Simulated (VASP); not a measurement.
Wanted: the native input for a VASP 6.6.1 run.

```
Task                   : single point
Functional             : PBE
Potentials or basis    : VASP PAW PBE potentials, release 64 (Sn_d)
Cutoff                 : 520 eV
k mesh                 : 15 × 15 × 15
Occupations            : fermi-dirac, width 0.03 eV
Spin                   : no spin polarisation
Dipole correction      : no
Further INCAR settings : ALGO = Normal; EDIFF = 1e-07; NBANDS = 13
```

The structure of Sn lies in POSCAR:

```
Sn
1.0
   -1.9033686337      1.9033686337      1.9033686337
    1.9033686337     -1.9033686337      1.9033686337
    1.9033686337      1.9033686337     -1.9033686337
Sn
1
Direct
    0.0000000000      0.0000000000      0.0000000000
```

This isn't the form of Sn at room conditions, which is tetragonal (white tin).

These files were run (other wordings do the same):

INCAR

```
SYSTEM = Sn
  PREC = Accurate
  ENCUT = 520
  EDIFF = 1E-7
  ISMEAR = -1
  SIGMA = 0.03
  LREAL = .False.
  LASPH = .True.
  NELM = 60
  ALGO = Normal
  ISIF = 2
  LWAVE = .False.
  LCHARG = .False.
  GGA = PE
  NBANDS = 13
```

KPOINTS

```
Automatic mesh
0
Gamma
  15 15 15
  0 0 0
```

Potentials or basis: VASP PAW PBE potentials, release 64 (Sn_d).

Command:

```bash
$ cat potpaw_PBE.64/Sn_d/POTCAR > POTCAR
$ mpirun -np 1 vasp_std > vasp.out
```

It gave:

```
Pressure               : 0.0 GPa
Band gap on the k mesh : zero (bands 7 and 8 overlap by 10.25 eV)
```

Caveat: spin-orbit coupling is left out, which moves the levels of the heavy elements.

Run time: 32 s on 1 thread of Intel(R) Xeon(R) Platinum 8259CL CPU @ 2.50GHz (Skylake/Cascade Lake) (shared host), peak memory 0.18 GiB.
